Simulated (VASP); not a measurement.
# CdTe (F-43m) in VASP: single point with PBEsol

Aim: the single point of CdTe with PBEsol.

Program: VASP 6.6.1. These are calculated values, not measurements. Logs are shortened: lines on timing, memory, paths and dates and some standing lists are left out, and cuts for length are marked.

## (1) The cell of the first run

Symmetry: F-43m, No. 216, cubic system. Conventional cell: a = 6.489 Å, b = 6.489 Å, c = 6.489 Å, α = 90.00°, β = 90.00°, γ = 90.00°. Within 3.7 Å of Cd (site symmetry -43m) lie 4 Te at 2.81 Å. Te (site symmetry -43m) has 4 Cd at 2.81 Å within 3.7 Å.

## (2) Single point, PBEsol

Input file INCAR:

```
SYSTEM = CdTe
PREC = Accurate
ENCUT = 520
EDIFF = 1E-6
ISMEAR = -1
SIGMA = 0.05
LREAL = Auto
LASPH = .TRUE.
NELM = 100
ALGO = Normal
ISIF = 2
LWAVE = .FALSE.
LCHARG = .FALSE.
GGA = PS
NBANDS = 326
```

Input file KPOINTS:

```
Automatic mesh
0
G
  1 1 1
  0 0 0
```

Input file POSCAR:

```
CdTe
1.0
   12.9785540000      0.0000000000      0.0000000000
    0.0000000000     12.9785540000      0.0000000000
    0.0000000000      0.0000000000     12.9785540000
Cd Te
32 32
Direct
    0.0000000000      0.0000000000      0.0000000000
    0.0000000000      0.0000000000      0.5000000000
    0.0000000000      0.5000000000      0.0000000000
    0.0000000000      0.5000000000      0.5000000000
    0.5000000000      0.0000000000      0.0000000000
    0.5000000000      0.0000000000      0.5000000000
    0.5000000000      0.5000000000      0.0000000000
    0.5000000000      0.5000000000      0.5000000000
    0.2500000000      0.2500000000      0.0000000000
    0.2500000000      0.2500000000      0.5000000000
    0.2500000000      0.7500000000      0.0000000000
    0.2500000000      0.7500000000      0.5000000000
    0.7500000000      0.2500000000      0.0000000000
    0.7500000000      0.2500000000      0.5000000000
    0.7500000000      0.7500000000      0.0000000000
    0.7500000000      0.7500000000      0.5000000000
    0.2500000000      0.0000000000      0.2500000000
    0.2500000000      0.0000000000      0.7500000000
    0.2500000000      0.5000000000      0.2500000000
    0.2500000000      0.5000000000      0.7500000000
    0.7500000000      0.0000000000      0.2500000000
    0.7500000000      0.0000000000      0.7500000000
    0.7500000000      0.5000000000      0.2500000000
    0.7500000000      0.5000000000      0.7500000000
    0.0000000000      0.2500000000      0.2500000000
    0.0000000000      0.2500000000      0.7500000000
    0.0000000000      0.7500000000      0.2500000000
    0.0000000000      0.7500000000      0.7500000000
    0.5000000000      0.2500000000      0.2500000000
    0.5000000000      0.2500000000      0.7500000000
    0.5000000000      0.7500000000      0.2500000000
    0.5000000000      0.7500000000      0.7500000000
    0.1250000000      0.1250000000      0.1250000000
    0.1250000000      0.1250000000      0.6250000000
    0.1250000000      0.6250000000      0.1250000000
    0.1250000000      0.6250000000      0.6250000000
    0.6250000000      0.1250000000      0.1250000000
    0.6250000000      0.1250000000      0.6250000000
    0.6250000000      0.6250000000      0.1250000000
    0.6250000000      0.6250000000      0.6250000000
    0.3750000000      0.3750000000      0.1250000000
    0.3750000000      0.3750000000      0.6250000000
    0.3750000000      0.8750000000      0.1250000000
    0.3750000000      0.8750000000      0.6250000000
    0.8750000000      0.3750000000      0.1250000000
    0.8750000000      0.3750000000      0.6250000000
    0.8750000000      0.8750000000      0.1250000000
    0.8750000000      0.8750000000      0.6250000000
    0.3750000000      0.1250000000      0.3750000000
    0.3750000000      0.1250000000      0.8750000000
    0.3750000000      0.6250000000      0.3750000000
    0.3750000000      0.6250000000      0.8750000000
    0.8750000000      0.1250000000      0.3750000000
    0.8750000000      0.1250000000      0.8750000000
    0.8750000000      0.6250000000      0.3750000000
    0.8750000000      0.6250000000      0.8750000000
    0.1250000000      0.3750000000      0.3750000000
    0.1250000000      0.3750000000      0.8750000000
    0.1250000000      0.8750000000      0.3750000000
    0.1250000000      0.8750000000      0.8750000000
    0.6250000000      0.3750000000      0.3750000000
    0.6250000000      0.3750000000      0.8750000000
    0.6250000000      0.8750000000      0.3750000000
    0.6250000000      0.8750000000      0.8750000000
```

Potentials or basis: VASP PAW PBE potentials, release 64 (Cd, Te).

The run is started by

```console
> cat potpaw_PBE.64/Cd/POTCAR potpaw_PBE.64/Te/POTCAR > POTCAR
> mpirun -np 1 vasp_gam > vasp.out
```

OUTCAR:

```text
SYSTEM = CdTe
   PREC = Accurate
   ENCUT = 520
   EDIFF = 1E-6
   ISMEAR = -1
   LREAL = Auto
   LASPH = .TRUE.
   NELM = 100
   ISIF = 2
   GGA = PS

 ion  position               nearest neighbor table
   1  0.000  0.000  0.000-  33 2.81  47 2.81  54 2.81  60 2.81
   2  0.000  0.000  0.500-  34 2.81  48 2.81  53 2.81  59 2.81
   3  0.000  0.500  0.000-  35 2.81  45 2.81  56 2.81  58 2.81
   4  0.000  0.500  0.500-  36 2.81  46 2.81  55 2.81  57 2.81
   5  0.500  0.000  0.000-  37 2.81  43 2.81  50 2.81  64 2.81
   6  0.500  0.000  0.500-  38 2.81  44 2.81  49 2.81  63 2.81
[... 56 lines left out ...]
  63  0.625  0.875  0.375-   6 2.81  16 2.81  21 2.81  31 2.81
  64  0.625  0.875  0.875-   5 2.81  15 2.81  22 2.81  32 2.81

  LATTYP: Found a simple cubic cell.
 ALAT       =    12.9785540000

  Lattice vectors:

 A1 = (  12.9785540000,   0.0000000000,   0.0000000000)
 A2 = (   0.0000000000,  12.9785540000,   0.0000000000)
 A3 = (   0.0000000000,   0.0000000000,  12.9785540000)

Analysis of symmetry for initial positions (statically):
=====================================================================
 Subroutine PRICEL returns following result:

  LATTYP: Found a face centered cubic cell.
 ALAT       =     6.4892770000

  Lattice vectors:

 A1 = (   3.2446385000,  -3.2446385000,   0.0000000000)
 A2 = (   3.2446385000,   0.0000000000,   3.2446385000)
 A3 = (   0.0000000000,  -3.2446385000,   3.2446385000)

  32 primitive cells build up your supercell.

 Routine SETGRP: Setting up the symmetry group for a
 simple cubic supercell.

 Subroutine GETGRP returns: Found 24 space group operations
 (whereof 24 operations were pure point group operations)
 out of a pool of 48 trial point group operations.

The static configuration has the point symmetry T_d .

Analysis of symmetry for dynamics (positions and initial velocities):
=====================================================================
 Subroutine PRICEL returns following result:

  LATTYP: Found a face centered cubic cell.
 ALAT       =     6.4892770000

  Lattice vectors:

 A1 = (   3.2446385000,  -3.2446385000,   0.0000000000)
 A2 = (   3.2446385000,   0.0000000000,   3.2446385000)
 A3 = (   0.0000000000,  -3.2446385000,   3.2446385000)

  32 primitive cells build up your supercell.

 Routine SETGRP: Setting up the symmetry group for a
 simple cubic supercell.

 Subroutine GETGRP returns: Found 24 space group operations
 (whereof 24 operations were pure point group operations)
 out of a pool of 48 trial point group operations.

The dynamic configuration has the point symmetry T_d .

 Subroutine INISYM returns: Found 24 space group operations
 (whereof 24 operations are pure point group operations),
 and found    32 'primitive' translations

----------------------------------------------------------------------------------------

                                     Primitive cell

  volume of cell :      68.3170

  direct lattice vectors                    reciprocal lattice vectors
     3.244638500 -3.244638500  0.000000000     0.154100372 -0.154100372 -0.154100372
     3.244638500  0.000000000  3.244638500     0.154100372  0.154100372  0.154100372
     0.000000000 -3.244638500  3.244638500    -0.154100372 -0.154100372  0.154100372

  length of vectors
     4.588611772  4.588611772  4.588611772     0.266909674  0.266909674  0.266909674

  position of ions in fractional coordinates (direct lattice)
     0.000000000  0.000000000  0.000000000
     0.750000000  0.750000000  0.750000000

  ion indices of the primitive-cell ions
   primitive index   ion index
                 1           1
                 2          33

----------------------------------------------------------------------------------------

 KPOINTS: Automatic mesh

Automatic generation of k-mesh.
 Grid dimensions read from file:
 generate k-points for:    1    1    1

 Generating k-lattice:

  Cartesian coordinates                     Fractional coordinates (reciprocal lattice)
     0.077050186  0.000000000  0.000000000     1.000000000  0.000000000  0.000000000
     0.000000000  0.077050186  0.000000000     0.000000000  1.000000000  0.000000000
     0.000000000  0.000000000  0.077050186     0.000000000  0.000000000  1.000000000

  Length of vectors
     0.077050186  0.077050186  0.077050186

  Shift w.r.t. Gamma in fractional coordinates (k-lattice)
     0.000000000  0.000000000  0.000000000

 Subroutine IBZKPT returns following result:
 ===========================================

 Found      1 irreducible k-points:

 Following reciprocal coordinates:
            Coordinates               Weight
  0.000000  0.000000  0.000000      1.000000
   k-points           NKPTS =      1   k-points in BZ     NKDIM =      1   number of bands    NBANDS=    326
   number of dos      NEDOS =    301   number of ions     NIONS =     64
   total plane-waves  NPLWV = 941192
   dimension x,y,z NGX =    98 NGY =   98 NGZ =   98
   dimension x,y,z NGXF=   196 NGYF=  196 NGZF=  196
   ions per type =              32  32
   NGX,Y,Z   is equivalent  to a cutoff of  12.55, 12.55, 12.55 a.u.
   NGXF,Y,Z  is equivalent  to a cutoff of  25.11, 25.11, 25.11 a.u.
 SYSTEM =  CdTe
   PREC   = accura    normal or accurate (medium, high low for compatibility)
   ISTART =      0    job   : 0-new  1-cont  2-samecut
   ICHARG =      2    charge: 1-file 2-atom 10-const
   ISPIN  =      1    spin polarized calculation?
   LNONCOLLINEAR =      F non collinear calculations
   LSORBIT =      F    spin-orbit coupling
   LASPH  =      T    aspherical Exc in radial PAW
   ENCUT  =  520.0 eV  38.22 Ry    6.18 a.u.  24.13 24.13 24.13*2*pi/ulx,y,z
   NELM   =    100;   NELMIN=  2; NELMDL= -5     # of ELM steps
   EDIFF  = 0.1E-05   stopping-criterion for ELM
   LREAL  =      T    real-space projection
   EDIFFG = 0.1E-04   stopping-criterion for IOM
   NSW    =      0    number of steps for IOM
   IBRION =     -1    ionic relax: 0-MD 1-quasi-New 2-CG
   NFREE  =      0    steps in history (QN), initial steepest desc. (CG)
   ISIF   =      2    stress and relaxation
   ISYM   =      2    0-nonsym 1-usesym 2-fastsym
   POTIM  = 0.5000    time-step for ionic-motion
   TEBEG  =    0.0;   TEEND  =   0.0 temperature during run
   PSTRESS=    0.0 pullay stress
   NELECT =     576.0000    total number of electrons
   NUPDOWN=      -1.0000    fix difference up-down
   EMIN   =  10.00;   EMAX   =-10.00  energy-range for DOS
   EFERMI =   0.00;   METHOD = LEGACY
   ISMEAR =    -1;   SIGMA  =   0.05  broadening in eV -4-tet -1-fermi 0-gaus
   EFERMI_NEDOS =   21; number of points for ismear=-14 and -15
   IALGO  =     38    algorithm
   IMIX   =      4    mixing-type and parameters
     AMIX     =   0.40;   BMIX     =  1.00
     AMIX_MAG =   1.60;   BMIX_MAG =  1.00
  volume/ion in A,a.u.               =      34.16       230.51
  Fermi-wavevector in a.u.,A,eV,Ry     =   1.049517  1.983299 14.986617  1.101485
  Thomas-Fermi vector in A             =   2.184483
   LORBIT       =      0    0 simple, 1 ext, 2 COOP (PROOUT), +10 PAW based schemes
   GGA     = PS    functional components
   LHFCALC =     F    Hartree Fock is set to
   AEXX    =    0.0000 exact exchange contribution
   IVDW    =     0    specifies the selected vdW correction
   LEPSILON=     F    determine dielectric tensor
   LRPA    =     F    only Hartree local field effects (RPA)
 non-spin polarized calculation
  energy-cutoff  :      520.00
  volume of cell :     2186.14
 maximum number of plane-waves:     29447
 NGX is ok and might be reduce to    98

 number of electron     576.0000231 magnetization

 Free energy of the ion-electron system (eV)
  ---------------------------------------------------
  ext. energy  EPLUGINS =         0.00000000
  ---------------------------------------------------
  free energy    TOTEN  =      -173.29756784 eV

  energy without entropy =     -173.29309959  energy(sigma->0) =     -173.29533371

 E-fermi :   2.5525     XC(G=0):  -8.7494

 val. band max:        2.2078615608   @ k =   0.0000   0.0000   0.0000
 cond. band min:       2.8421017508   @ k =   0.0000   0.0000   0.0000
 fundamental gap:      0.6342401900
 Fermi energy:         2.5524977915

 k-point     1 :       0.0000    0.0000    0.0000
  band No.  band energies     occupation
      1      -8.9774      2.00000
      2      -8.7096      2.00000
      3      -8.7096      2.00000
      4      -8.7096      2.00000
      5      -8.7096      2.00000
      6      -8.7096      2.00000
[... 292 lines left out ...]
    299       4.7913      0.00000
    300       5.0738      0.00000
 [bands above 300 left out]

------------------------ aborting loop because EDIFF is reached ----------------------------------------

  FORCE on cell =-STRESS in cart. coord.  units (eV):
  Direction    XX          YY          ZZ          XY          YZ          ZX
  --------------------------------------------------------------------------------------
  -------------------------------------------------------------------------------------
  Total        5.0013404      5.0013404      5.0013404      0.0000000      0.0000000      0.0000000
  in kB        3.6653721      3.6653721      3.6653721      0.0000000      0.0000000      0.0000000
  external PRESSURE =       3.6653721 kB  Pullay stress =       0.0000000 kB

 VOLUME and BASIS-vectors are now :
 -----------------------------------------------------------------------------
  energy-cutoff  :      520.00
  volume of cell :     2186.14
      direct lattice vectors                 reciprocal lattice vectors
    12.978554000  0.000000000  0.000000000     0.077050186  0.000000000  0.000000000
     0.000000000 12.978554000  0.000000000     0.000000000  0.077050186  0.000000000
     0.000000000  0.000000000 12.978554000     0.000000000  0.000000000  0.077050186

 POSITION                                       TOTAL-FORCE (eV/Angst)
 -----------------------------------------------------------------------------------
      0.00000      0.00000      0.00000         0.000000     -0.000000     -0.000000
      0.00000      0.00000      6.48928         0.000000     -0.000000     -0.000000
      0.00000      6.48928      0.00000         0.000000     -0.000000     -0.000000
      0.00000      6.48928      6.48928         0.000000     -0.000000     -0.000000
      6.48928      0.00000      0.00000         0.000000     -0.000000     -0.000000
      6.48928      0.00000      6.48928         0.000000     -0.000000     -0.000000
[... 56 lines left out ...]
      8.11160     11.35623      4.86696         0.000000      0.000000     -0.000000
      8.11160     11.35623     11.35623         0.000000      0.000000      0.000000
 -----------------------------------------------------------------------------------
    total drift:                               -0.000001     -0.000001     -0.000000

  FREE ENERGIE OF THE ION-ELECTRON SYSTEM (eV)
  ---------------------------------------------------
  free  energy   TOTEN  =      -173.2975678362 eV

  energy  without entropy=     -173.2930995881  energy(sigma->0) =     -173.29533371
```

Run time: 26 min. Hardware: 1 thread of Intel Xeon Platinum 8259CL at 2.50GHz (Skylake/Cascade Lake), shared host; peak memory 1.7 GiB.

What came out:

- Free energy: -173.2976 eV
- Pressure: 0.4 GPa
- Band gap on the k mesh: 0.63 eV

Caveat: the k points lie up to 0.48 Å⁻¹ apart; semilocal functionals underestimate gaps, and a narrow one can read as zero; the PAW data sets were made with another functional, which shifts forces and pressure a little; spin-orbit coupling is left out, which moves the levels of the heavy elements; an odd mesh through Γ misses points on the zone boundary, where band edges can lie.
